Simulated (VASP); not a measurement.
# RaCl2 (Fm-3m) in VASP: notebook

The runs below take RaCl2 through single point, with PBE.

Program: VASP 6.6.1. These are calculated values, not measurements. Logs are shortened: lines on timing, memory, paths and dates and some standing lists are left out, and cuts for length are marked.

## 1. The cell of the first run

It takes space group Fm-3m (No. 225, cubic). Conventional cell: a = 7.560 Å, b = 7.560 Å, c = 7.560 Å, α = 90.00°, β = 90.00°, γ = 90.00°. Ra (site symmetry m-3m) has 8 Cl at 3.27 Å within 4.3 Å. Within 4.3 Å of Cl (site symmetry -43m) lie 4 Ra at 3.27 Å and 6 Cl at 3.78 Å.

## 2. Single point, PBE, non-collinear spin, zero start, spin-orbit coupling

Contents of INCAR:

```
SYSTEM = RaCl2
PREC = Accurate ; ENCUT = 520
EDIFF = 1E-6 ; ISMEAR = 0
SIGMA = 0.05 ; LREAL = .False.
LASPH = .True. ; NELM = 150
ALGO = Normal ; ISIF = 2
LWAVE = .False. ; LCHARG = .False.
MAGMOM = 0 0 0 0 0 0 0 0 0 ; LORBIT = 11
LSORBIT = .True. ; GGA_COMPAT = .False.
LORBMOM = .True. ; GGA = PE
NBANDS = 37
```

Contents of KPOINTS:

```
regular mesh
0
Gamma
  6 6 6
  0 0 0
```

Contents of POSCAR:

```
RaCl2
1.0
    0.0000000000      3.7801647636      3.7801647636
    3.7801647636      0.0000000000      3.7801647636
    3.7801647636      3.7801647636      0.0000000000
Ra Cl
1 2
Direct
    0.0000000000      0.0000000000      0.0000000000
    0.2500000000      0.2500000000      0.2500000000
    0.7500000000      0.7500000000      0.7500000000
```

Potentials or basis: VASP PAW PBE potentials, release 64 (Ra_sv, Cl).

On the command line:

```sh
> cat potpaw_PBE.64/Ra_sv/POTCAR potpaw_PBE.64/Cl/POTCAR > POTCAR
> mpirun -np 1 vasp_ncl > vasp.out
```

OUTCAR:

```text
SYSTEM = RaCl2
   PREC = Accurate
   ENCUT = 520
   EDIFF = 1E-6
   ISMEAR = 0
   LREAL = .False.
   LASPH = .True.
   NELM = 150
   ISIF = 2
   LORBIT = 11
   LSORBIT = .True.
   GGA = PE

 ion  position               nearest neighbor table
   1  0.000  0.000  0.000-
   2  0.250  0.250  0.250-
   3  0.750  0.750  0.750-

  LATTYP: Found a face centered cubic cell.
 ALAT       =     7.5603295272

  Lattice vectors:

 A1 = (   0.0000000000,   3.7801647636,   3.7801647636)
 A2 = (   3.7801647636,   0.0000000000,   3.7801647636)
 A3 = (   3.7801647636,   3.7801647636,   0.0000000000)

Analysis of symmetry for initial positions (statically):
=====================================================================
 Subroutine PRICEL returns:
 Original cell was already a primitive cell.

 Routine SETGRP: Setting up the symmetry group for a
 face centered cubic supercell.

 Subroutine GETGRP returns: Found 48 space group operations
 (whereof 48 operations were pure point group operations)
 out of a pool of 48 trial point group operations.

The static configuration has the point symmetry O_h .

Analysis of symmetry for dynamics (positions and initial velocities):
=====================================================================
 Subroutine PRICEL returns:
 Original cell was already a primitive cell.

 Routine SETGRP: Setting up the symmetry group for a
 face centered cubic supercell.

 Subroutine GETGRP returns: Found 48 space group operations
 (whereof 48 operations were pure point group operations)
 out of a pool of 48 trial point group operations.

The dynamic configuration has the point symmetry O_h .

Analysis of structural, dynamic, and magnetic symmetry:
=====================================================================
 Subroutine PRICEL returns:
 Original cell was already a primitive cell.

 Routine SETGRP: Setting up the symmetry group for a
 face centered cubic supercell.

 Subroutine GETGRP returns: Found 48 space group operations
 (whereof 48 operations were pure point group operations)
 out of a pool of 48 trial point group operations.

The overall configuration has the point symmetry O_h .

 Subroutine INISYM returns: Found 48 space group operations
 (whereof 48 operations are pure point group operations),
 and found     1 'primitive' translations

----------------------------------------------------------------------------------------

                                     Primitive cell

  volume of cell :     108.0344

  direct lattice vectors                    reciprocal lattice vectors
     0.000000000  3.780164764  3.780164764    -0.132269367  0.132269367  0.132269367
     3.780164764  0.000000000  3.780164764     0.132269367 -0.132269367  0.132269367
     3.780164764  3.780164764  0.000000000     0.132269367  0.132269367 -0.132269367

  length of vectors
     5.345960277  5.345960277  5.345960277     0.229097264  0.229097264  0.229097264

  position of ions in fractional coordinates (direct lattice)
     0.000000000  0.000000000  0.000000000
     0.250000000  0.250000000  0.250000000
     0.750000000  0.750000000  0.750000000

  ion indices of the primitive-cell ions
   primitive index   ion index
                 1           1
                 2           2
                 3           3

----------------------------------------------------------------------------------------

 KPOINTS: regular mesh

Automatic generation of k-mesh.
 Grid dimensions read from file:
 generate k-points for:    6    6    6

 Generating k-lattice:

  Cartesian coordinates                     Fractional coordinates (reciprocal lattice)
    -0.022044894  0.022044894  0.022044894     0.166666667  0.000000000  0.000000000
     0.022044894 -0.022044894  0.022044894     0.000000000  0.166666667  0.000000000
     0.022044894  0.022044894 -0.022044894     0.000000000  0.000000000  0.166666667

  Length of vectors
     0.038182877  0.038182877  0.038182877

  Shift w.r.t. Gamma in fractional coordinates (k-lattice)
     0.000000000  0.000000000  0.000000000

 Subroutine IBZKPT returns following result:
 ===========================================

 Found     16 irreducible k-points:

 Following reciprocal coordinates:
            Coordinates               Weight
  0.000000  0.000000  0.000000      1.000000
[... 35 lines left out ...]
   EDIFFG = 0.1E-04   stopping-criterion for IOM
   NSW    =      0    number of steps for IOM
   IBRION =     -1    ionic relax: 0-MD 1-quasi-New 2-CG
   NFREE  =      0    steps in history (QN), initial steepest desc. (CG)
   ISIF   =      2    stress and relaxation
   ISYM   =      2    0-nonsym 1-usesym 2-fastsym
   POTIM  = 0.5000    time-step for ionic-motion
   TEBEG  =    0.0;   TEEND  =   0.0 temperature during run
   PSTRESS=    0.0 pullay stress
   NELECT =      24.0000    total number of electrons
   NUPDOWN=      -1.0000    fix difference up-down
   EMIN   =  10.00;   EMAX   =-10.00  energy-range for DOS
[... 5 lines left out ...]
     AMIX     =   0.40;   BMIX     =  1.00
     AMIX_MAG =   1.60;   BMIX_MAG =  1.00
  volume/ion in A,a.u.               =      36.01       243.02
  Fermi-wavevector in a.u.,A,eV,Ry     =   0.991496  1.873657 13.375415  0.983065
  Thomas-Fermi vector in A             =   2.123242
   LORBIT       =     11    0 simple, 1 ext, 2 COOP (PROOUT), +10 PAW based schemes
   GGA     = PE    functional components
   LHFCALC =     F    Hartree Fock is set to
   AEXX    =    0.0000 exact exchange contribution
   IVDW    =     0    specifies the selected vdW correction
   LEPSILON=     F    determine dielectric tensor
   LRPA    =     F    only Hartree local field effects (RPA)
 Gauss-broadening in eV      SIGMA  =   0.05
  energy-cutoff  :      520.00
  volume of cell :      108.03
 maximum number of plane-waves:      5844
   NGX = 19   NGY = 19   NGZ = 19

 number of electron      23.9999997 magnetization       0.0000000      0.0000000      0.0000000

 number of electron      23.9999997 magnetization       0.0000000     -0.0000000      0.0000000

 number of electron      23.9999997 magnetization      -0.0000000      0.0000000     -0.0000000

 Free energy of the ion-electron system (eV)
  ---------------------------------------------------
  ext. energy  EPLUGINS =         0.00000000
  ---------------------------------------------------
  free energy    TOTEN  =       -13.94610548 eV

  energy without entropy =      -13.94610548  energy(sigma->0) =      -13.94610548

 E-fermi :  -0.0117     XC(G=0):  -7.8373

 val. band max:       -0.2651760615   @ k =   0.1667   0.1667   0.0000
 cond. band min:       4.8207923134   @ k =   0.0000   0.0000   0.0000
 fundamental gap:      5.0859683750
 Fermi energy:        -0.0117417708

 k-point     1 :       0.0000    0.0000    0.0000
  band No.  band energies     occupation
      1     -27.0264      1.00000
      2     -27.0264      1.00000
      3     -12.8570      1.00000
      4     -12.8570      1.00000
      5     -12.4388      1.00000
      6     -12.4388      1.00000
[... 613 lines left out ...]
     35       9.0361      0.00000
     36       9.0371      0.00000
 [bands above 36 left out]

------------------------ aborting loop because EDIFF is reached ----------------------------------------

  FORCE on cell =-STRESS in cart. coord.  units (eV):
  Direction    XX          YY          ZZ          XY          YZ          ZX
  --------------------------------------------------------------------------------------
  -------------------------------------------------------------------------------------
  Total       -0.0090936     -0.0090936     -0.0090936     -0.0000000      0.0000000      0.0000000
  in kB       -0.1348608     -0.1348608     -0.1348608     -0.0000000      0.0000000      0.0000000
  external PRESSURE =      -0.1348608 kB  Pullay stress =       0.0000000 kB

 VOLUME and BASIS-vectors are now :
 -----------------------------------------------------------------------------
  energy-cutoff  :      520.00
  volume of cell :      108.03
      direct lattice vectors                 reciprocal lattice vectors
     0.000000000  3.780164764  3.780164764    -0.132269367  0.132269367  0.132269367
     3.780164764  0.000000000  3.780164764     0.132269367 -0.132269367  0.132269367
     3.780164764  3.780164764  0.000000000     0.132269367  0.132269367 -0.132269367

 POSITION                                       TOTAL-FORCE (eV/Angst)
 -----------------------------------------------------------------------------------
      0.00000      0.00000      0.00000         0.000000     -0.000000     -0.000000
      1.89008      1.89008      1.89008         0.000000      0.000000      0.000000
      5.67025      5.67025      5.67025        -0.000000      0.000000     -0.000000
 -----------------------------------------------------------------------------------
    total drift:                               -0.000000      0.000000      0.000000

  FREE ENERGIE OF THE ION-ELECTRON SYSTEM (eV)
  ---------------------------------------------------
  free  energy   TOTEN  =       -13.9461054791 eV

  energy  without entropy=      -13.9461054791  energy(sigma->0) =      -13.94610548

 orbital moment (x)

 # of ion     p       d       f       tot
 ------------------------------------------------
  1         0.000   0.000   0.000   0.000
  2        -0.000   0.000   0.000  -0.000
  3         0.000   0.000   0.000   0.000
 ------------------------------------------------
           -0.000   0.000   0.000  -0.000

 orbital moment (y)

 # of ion     p       d       f       tot
 ------------------------------------------------
  1         0.000  -0.000   0.000   0.000
  2        -0.000   0.000   0.000  -0.000
  3        -0.000   0.000   0.000  -0.000
 ------------------------------------------------
           -0.000  -0.000   0.000  -0.000

 orbital moment (z)

 # of ion     p       d       f       tot
 ------------------------------------------------
  1         0.000  -0.000  -0.000  -0.000
  2         0.000   0.000   0.000   0.000
  3         0.000   0.000   0.000   0.000
 ------------------------------------------------
            0.000  -0.000  -0.000  -0.000

 Spin-Orbit-Coupling matrix elements

 Ion:    1  E_soc:     -2.7157411
 l=   1
     0.0000000    -0.4519272    -0.4519272
    -0.4519272     0.0000000    -0.4519272
    -0.4519272    -0.4519272     0.0000000
 l=   2
     0.0000000    -0.0001973     0.0000000    -0.0001973    -0.0004882
    -0.0001973     0.0000000    -0.0003661    -0.0001973    -0.0001220
     0.0000000    -0.0003661     0.0000000    -0.0003661     0.0000000
    -0.0001973    -0.0001973    -0.0003661     0.0000000    -0.0001220
    -0.0004882    -0.0001220     0.0000000    -0.0001220     0.0000000
 l=   3
     0.0000000    -0.0000017     0.0000000     0.0000000     0.0000000    -0.0000008    -0.0000063
    -0.0000017     0.0000000    -0.0000028     0.0000000    -0.0000028    -0.0000044    -0.0000017
     0.0000000    -0.0000028     0.0000000    -0.0000047    -0.0000000    -0.0000008     0.0000000
     0.0000000     0.0000000    -0.0000047     0.0000000    -0.0000047     0.0000000     0.0000000
[... 29 lines left out ...]
 l=   2
     0.0000000     0.0000000     0.0000000     0.0000000     0.0000000
     0.0000000     0.0000000     0.0000000     0.0000000     0.0000000
     0.0000000     0.0000000     0.0000000     0.0000000     0.0000000
     0.0000000     0.0000000     0.0000000     0.0000000     0.0000000
     0.0000000     0.0000000     0.0000000     0.0000000     0.0000000
 l=   3
     0.0000000     0.0000000     0.0000000     0.0000000     0.0000000     0.0000000     0.0000000
     0.0000000     0.0000000     0.0000000     0.0000000     0.0000000     0.0000000     0.0000000
     0.0000000     0.0000000     0.0000000     0.0000000     0.0000000     0.0000000     0.0000000
     0.0000000     0.0000000     0.0000000     0.0000000     0.0000000     0.0000000     0.0000000
     0.0000000     0.0000000     0.0000000     0.0000000     0.0000000     0.0000000     0.0000000
     0.0000000     0.0000000     0.0000000     0.0000000     0.0000000     0.0000000     0.0000000
     0.0000000     0.0000000     0.0000000     0.0000000     0.0000000     0.0000000     0.0000000

 total charge

# of ion       s       p       d       f       tot
--------------------------------------------------
    1        1.972   5.480   0.125   0.033   7.610
    2        1.592   3.565   0.000   0.000   5.157
    3        1.592   3.565   0.000   0.000   5.157
--------------------------------------------------
tot          5.156  12.610   0.125   0.033  17.924

 magnetization (x)

# of ion       s       p       d       f       tot
--------------------------------------------------
    1        0.000   0.000  -0.000   0.000   0.000
    2       -0.000   0.000   0.000   0.000   0.000
    3        0.000   0.000   0.000   0.000   0.000
--------------------------------------------------
tot         -0.000   0.000  -0.000   0.000   0.000

 magnetization (y)

# of ion       s       p       d       f       tot
--------------------------------------------------
    1        0.000   0.000   0.000  -0.000   0.000
    2       -0.000   0.000   0.000   0.000  -0.000
    3        0.000   0.000   0.000   0.000   0.000
--------------------------------------------------
tot         -0.000   0.000   0.000  -0.000  -0.000

 magnetization (z)

# of ion       s       p       d       f       tot
--------------------------------------------------
    1        0.000   0.000   0.000  -0.000   0.000
    2        0.000   0.000   0.000   0.000   0.000
    3        0.000   0.000   0.000   0.000   0.000
--------------------------------------------------
tot          0.000   0.000   0.000  -0.000   0.000
```

Run time: 2.8 min. Hardware: 1 thread of Intel Xeon Platinum 8488C (Sapphire Rapids), shared host; peak memory 0.52 GiB.

What came out:

| Item | Value |
| --- | --- |
| Free energy | -13.9461 eV |
| Pressure | 0.0 GPa |
| Net moment | 0.00 μB per cell |
| Valence electrons inside the program's atomic spheres | Ra 7.61; Cl 5.16 |

Moments on the atoms (μB; x, y, z):
```
Ra  0.00 0.00 0.00
Cl  0.00 0.00 0.00
Cl  0.00 0.00 0.00
```

## 3. Single point, PBE

This run uses another cell than the first one, of 44.00 Å³/atom.

Contents of INCAR:

```
PREC = Accurate ; ENCUT = 520
EDIFF = 1E-7 ; ISMEAR = 0
SIGMA = 0.05 ; LREAL = F
LASPH = T ; NELM = 100
ALGO = Normal ; ISIF = 2
LWAVE = F ; LCHARG = T
GGA = PE ; LELF = T
LVHAR = T ; NBANDS = 19
```

Contents of KPOINTS:

```
regular mesh
0
Gamma
  4 4 4
```

Contents of POSCAR:

```
RaCl2
1.0
    0.0000000000      4.0411565918      4.0411565918
    4.0411565918      0.0000000000      4.0411565918
    4.0411565918      4.0411565918      0.0000000000
Ra Cl
1 2
Direct
    0.0000000000      0.0000000000      0.0000000000
    0.2500000000      0.2500000000      0.2500000000
    0.7500000000      0.7500000000      0.7500000000
```

Potentials or basis: VASP PAW PBE potentials, release 64 (Ra_sv, Cl).

On the command line:

```sh
> cat potpaw_PBE.64/Ra_sv/POTCAR potpaw_PBE.64/Cl/POTCAR > POTCAR
> mpirun -np 1 vasp_std > vasp.out
```

Wall time 36 s (1 thread of Intel Xeon Platinum 8488C (Sapphire Rapids), shared host); peak memory 0.32 GiB.

The run converged. Its results:

```
Free energy            : -12.2933 eV
Pressure               : -3.4 GPa
Band gap on the k mesh : 4.43 eV (least direct gap 4.51 eV)
```

Levels at points of the mesh, in eV from the valence-band top:
```
           k point  band 8  band 9  band 10  band 11  band 12  band 13  band 14  band 15  band 16  band 17
(0.00, 0.00, 0.00)   -1.04   -1.04    -0.08    -0.08    -0.08     4.43     6.26     6.26     8.41     8.41
(0.50, 0.00, 0.00)   -0.72   -0.72    -0.51    -0.36    -0.36     6.47     6.62     6.62     7.09     7.56
(0.50, 0.50, 0.00)   -0.72   -0.72    -0.16    -0.16     0.00     5.68     6.47     7.36     7.76     7.76
```

Caveat: the cell stands under tension; spin-orbit coupling is left out, which moves the levels of the heavy elements. A k mesh can miss the band edges.

## 4. Single point, PBE, non-collinear spin, zero start, spin-orbit coupling (36.72 Å³/atom)

This run uses another cell than the first one, of 36.72 Å³/atom.

Contents of INCAR:

```
SYSTEM = RaCl2
PREC = Accurate ; ENCUT = 520
EDIFF = 1E-6 ; ISMEAR = 0
SIGMA = 0.05 ; LREAL = .False.
LASPH = .True. ; NELM = 150
ALGO = Normal ; ISIF = 2
LWAVE = .False. ; LCHARG = .True.
MAGMOM = 0 0 0 0 0 0 0 0 0 ; LORBIT = 11
LSORBIT = .True. ; GGA_COMPAT = .False.
LORBMOM = .True. ; GGA = PE
LVHAR = .True. ; NBANDS = 37
```

Contents of KPOINTS:

```
regular mesh
0
Gamma
  6 6 6
  0 0 0
```

Contents of POSCAR:

```
RaCl2
1.0
    0.0000000000      3.8049325545      3.8049325545
    3.8049325545      0.0000000000      3.8049325545
    3.8049325545      3.8049325545      0.0000000000
Ra Cl
1 2
Direct
    0.0000000000      0.0000000000      0.0000000000
    0.2500000000      0.2500000000      0.2500000000
    0.7500000000      0.7500000000      0.7500000000
```

On the command line:

```sh
> cat potpaw_PBE.64/Ra_sv/POTCAR potpaw_PBE.64/Cl/POTCAR > POTCAR
> mpirun -np 1 vasp_ncl > vasp.out
```

It took 2.7 min on 1 thread of Intel Xeon Platinum 8488C (Sapphire Rapids), shared host; peak memory 0.53 GiB.

It converged, with:

| Item | Value |
| --- | --- |
| Free energy | -13.9430 eV |
| Pressure | -0.5 GPa |
| Net moment | 0.00 μB per cell |
| Valence electrons inside the program's atomic spheres | Ra 7.60; Cl 5.15 |

Moments on the atoms (μB; x, y, z):
```
Ra  0.00 0.00 0.00
Cl  0.00 0.00 0.00
Cl  0.00 0.00 0.00
```

## 5. The runs side by side

| spin | cell | k mesh | pressure (GPa) | moment (μB) |
| --- | --- | --- | --- | --- |
| non-collinear, zero start, SOC | a = 5.346 Å, angles 60.0°, 3 atoms | 6 × 6 × 6 | 0.0 | 0.00 |
| off | a = 5.715 Å, angles 60.0°, 3 atoms | 4 × 4 × 4 | -3.4 | - |
| non-collinear, zero start, SOC | a = 5.381 Å, angles 60.0°, 3 atoms | 6 × 6 × 6 | -0.5 | 0.00 |

Alike in all rows: task single point; level PBE; potentials or basis VASP PAW PBE potentials, release 64 (Ra_sv, Cl); cutoff (eV) 520; smearing gaussian 0.05 eV.

Caveats: the cell stands under tension (at least some runs); spin-orbit coupling is left out, which moves the levels of the heavy elements (at least some runs).

Absolute energies hang on the potentials; compare differences alone.
